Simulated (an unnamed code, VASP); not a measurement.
Ti: VASP beside the unnamed code

INCAR

```
PREC = Accurate
ENCUT = 400
EDIFF = 1E-6
ISMEAR = 0
SIGMA = 0.1
LREAL = False
LASPH = True
NELM = 120
ALGO = Normal
ISIF = 2
LWAVE = False
LCHARG = False
LDIPOL = True
IDIPOL = 3
DIPOL = 0.5 0.5 0.500
GGA = PS
NBANDS = 51
GGA_COMPAT = False
NELMDL = -8
```

KPOINTS

```
Automatic mesh
0
Gamma
  12 12 1
```

Contents of POSCAR:

```
Ti
1.0
    2.9004352002      0.0000000000      0.0000000000
   -1.4502176001      2.5118505654      0.0000000000
    0.0000000000      0.0000000000     28.7729713409
Ti
7
Direct
    0.6666666667      0.3333333333      0.2606612960
    0.3333333333      0.6666666667      0.3404408640
    0.6666666667      0.3333333333      0.4202204320
    0.3333333333      0.6666666667      0.5000000000
    0.6666666667      0.3333333333      0.5797795680
    0.3333333333      0.6666666667      0.6595591360
    0.6666666667      0.3333333333      0.7393387040
```

Input for the unnamed code:

```yaml
crystal:
  lattice:
    - [2.9004352002, 0.0, 0.0]
    - [-1.4502176001, 2.5118505654, 0.0]
    - [0.0, 0.0, 28.7729713409]
  atoms:
    - { symbol: Ti, position: [0.6666666667, 0.3333333333, 0.260661296] }
    - { symbol: Ti, position: [0.3333333333, 0.6666666667, 0.340440864] }
    - { symbol: Ti, position: [0.6666666667, 0.3333333333, 0.420220432] }
    - { symbol: Ti, position: [0.3333333333, 0.6666666667, 0.5] }
    - { symbol: Ti, position: [0.6666666667, 0.3333333333, 0.579779568] }
    - { symbol: Ti, position: [0.3333333333, 0.6666666667, 0.659559136] }
    - { symbol: Ti, position: [0.6666666667, 0.3333333333, 0.739338704] }
basis:
  ecutwfc: 420
  xc_grid: 1
kpoints:
  mp_grid: { grid: [12, 12, 1] }
hamiltonian:
  xc: pbesol
scf:
  occupations: { method: gaussian, width: 0.1 }
  algorithm: density_mixing
output:
  forces: true
  eigenvalues: true
  stress: true
efield:
  axis: 3
  dipole_correction: true
  ramp_width: 0.04
```

Alike in both runs: task single point; functional PBEsol; k mesh 12 × 12 × 1; occupations gaussian, width 0.1 eV; no spin polarisation.

```csv
,VASP,unnamed code
version,VASP 6.6.1,unnamed code
potentials or method,"VASP PAW PBE potentials, release 64 (Ti_sv)","scalar-relativistic, plane waves, PAW"
plane-wave cutoff (eV),400,420
valence electrons in the cell,84,84
```

|  | VASP | unnamed code | unnamed code less VASP |
| --- | --- | --- | --- |
| gap on the k mesh at the Fermi level (eV) | none | none | - |
| rms of the force components (eV/Å) | 0.270 | 0.268 | -0.0017 |

VASP's potentials were made for PBE, not for PBEsol. Atom by atom the forces differ by 0.003 eV/Å (rms over components). A gap of «none» marks a metal or a gap that the smearing closes. With one functional, cell and mesh, what is left measures potentials, basis and numerics.

Cost of the runs:

- unnamed code: 35 s of wall time on 1 thread of an Arm Neoverse V1, started by `dft run input.yaml --threads 1 --pin off --max-ram 2560MiB --backend cpu --events-out ev --progress --plain --runs-dir out`.

Each time is that of a single run on a host shared with other jobs, which can slow it. A run may also have computed things that aren't shown. The unnamed code was a development build. These times show the scale of the cost.
